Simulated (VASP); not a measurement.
Write the native input for VASP 6.6.1 that does the following.

* Task: single point
* Functional: PBE
* Potentials or basis: VASP PAW PBE potentials, release 64 (Be, H)
* Cutoff: 520 eV
* k mesh: 4 × 4 × 3
* Occupations: fermi-dirac, width 0.1 eV
* Spin: no spin polarisation
* Dipole correction: no
* Further INCAR settings: LREAL = Auto; ALGO = Normal; EDIFF = 1e-07; NBANDS = 30

The structure of Be16H (a cell with a defect) lies in POSCAR:

```
Be16H
1.0
   -2.2900000000     -3.9663960000      0.0000000000
    3.4350000000     -1.9831980000      0.0000000000
    0.0000000000      0.0000000000      7.1768600000
Be H
16 1
Direct
    0.7091800089      0.5336891472     -0.0209005052
    0.4603952059      0.3505400354      0.2319259398
    0.7354503837      0.5348999646      0.4740095251
    0.4431554665      0.3651021887      0.7066182147
    0.4494341533      0.0277159275     -0.0241888514
    0.2204651567      0.8615619240      0.2099804093
    0.4254961428      0.0698940807      0.4851425275
    0.2080450924      0.8370373396      0.7250663939
    0.2162713469      0.5325651774     -0.0377602461
   -0.0608142742      0.3754105712      0.2072076089
    0.2290451661      0.5404988152      0.4834426198
   -0.0166854004      0.3315255992      0.7596915643
   -0.0283312057      0.0542420783     -0.0190194598
    0.7457349294      0.8709266342      0.2175742595
   -0.0383002617      0.0964170017      0.5061127011
    0.6693311924      0.8631349143      0.7446013995
    0.7179782562      0.8836303367      0.4466019959
```

These files were run (other wordings do the same):

INCAR

```
PREC     = Accurate       # precision mode
ENCUT    = 520            # plane-wave cutoff, eV
EDIFF    = 1E-7           # SCF threshold, eV
ISMEAR   = -1             # smearing method
SIGMA    = 0.1            # smearing width, eV
LREAL    = Auto         
LASPH    = True           # aspherical terms in the spheres
NELM     = 100            # most SCF steps
ALGO     = Normal         # electronic algorithm
ISIF     = 2              # what is computed and relaxed
LWAVE    = False          # write WAVECAR
LCHARG   = False          # write CHGCAR
GGA      = PE             # functional
NBANDS   = 30             # bands
```

KPOINTS

```
regular mesh
0
Gamma
  4 4 3
```

Potentials or basis: VASP PAW PBE potentials, release 64 (Be, H).

Command:

```sh
$ cat potpaw_PBE.64/Be/POTCAR potpaw_PBE.64/H/POTCAR > POTCAR
$ mpirun -np 1 vasp_std > vasp.out
```

It gave:

```yaml
Pressure: 4.8 GPa
Largest_force: 2.656 eV/Å
Band_gap_on_the_k_mesh: zero (an odd number of electrons rules out a gap without spin polarisation)
```

Caveat: the k points lie up to 0.40 Å⁻¹ apart, too coarse for converged energies and pressures of a metal; the atoms stand as in a frame of molecular dynamics.

Run time: 2.2 min on 1 thread of Intel Xeon 8481C (shared host), peak memory 0.26 GiB.
